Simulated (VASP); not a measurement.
Runs of VASP 6.6.1 on CoO. It takes space group R-3m (No. 166, trigonal). Conventional cell: a = 3.011 Å, b = 3.011 Å, c = 7.320 Å, α = 90.00°, β = 90.00°, γ = 120.00°. Within 2.8 Å of Co (site symmetry -3m) lie 6 O at 2.12 Å. Within 2.8 Å of O (site symmetry -3m) lie 6 Co at 2.12 Å. 

```tsv
task	fixed moment (μB)	cell	k mesh	cutoff (eV)	smearing	gap on the mesh (eV)	pressure (GPa)	moment (μB)
single point	8.0	as given	18 × 18 × 18	520	gaussian 0.1 eV	-	156.7	8.00
single point	-	as given	18 × 18 × 18	600	gaussian 0.02 eV	none	-9.7	(a)
relaxation of cell and atoms	-	relaxed	18 × 18 × 18	600	gaussian 0.1 eV	none	0.0	(b)
single point	-	as given	12 × 12 × 12, shifted	600	gaussian 0.1 eV	none	-9.8	2.93
single point	-	as given	24 × 24 × 24	520	gaussian 0.1 eV	none	-9.6	2.93
single point	-	as given	6 × 6 × 6, shifted	600	gaussian 0.1 eV	none	-9.6	2.97
```

Alike in all rows: level PBEsol; potentials or basis VASP PAW PBE potentials, release 64 (Co, O); spin collinear, ferromagnetic start.

Fill in the values left out.

(a) 2.96; (b) 2.65.

Caveats: some runs use coarse meshes; the PAW data sets were made with another functional, which shifts forces and pressure a little; a cell with one magnetic atom can't hold antiferromagnetic order, which such compounds often take; semilocal functionals often make such compounds metallic where correlation or magnetic order opens a gap, which also shifts bond lengths (at least some runs); the cell stands under tension (at least some runs); the moment is held away from its start (at least some runs); the cell stands under pressure (at least some runs); the total moment is fixed, so each spin has its own Fermi level and the state may be an excited one (at least some runs).

A gap of «none» marks levels without a gap at the run's occupations.

Wall-clock times with 2 atoms in the input: PBEsol single point (5 runs), 39 s to 12 min each on 1 to 2 MPI ranks; PBEsol cell relaxation, 41 min on 4 MPI ranks. They ran on various AMD EPYC and Intel Xeon processors. Launch command of the longest: `mpirun -np 4 vasp_std > vasp.out`. Each time covers all that its run computed. The hosts were shared, so the times are rough.
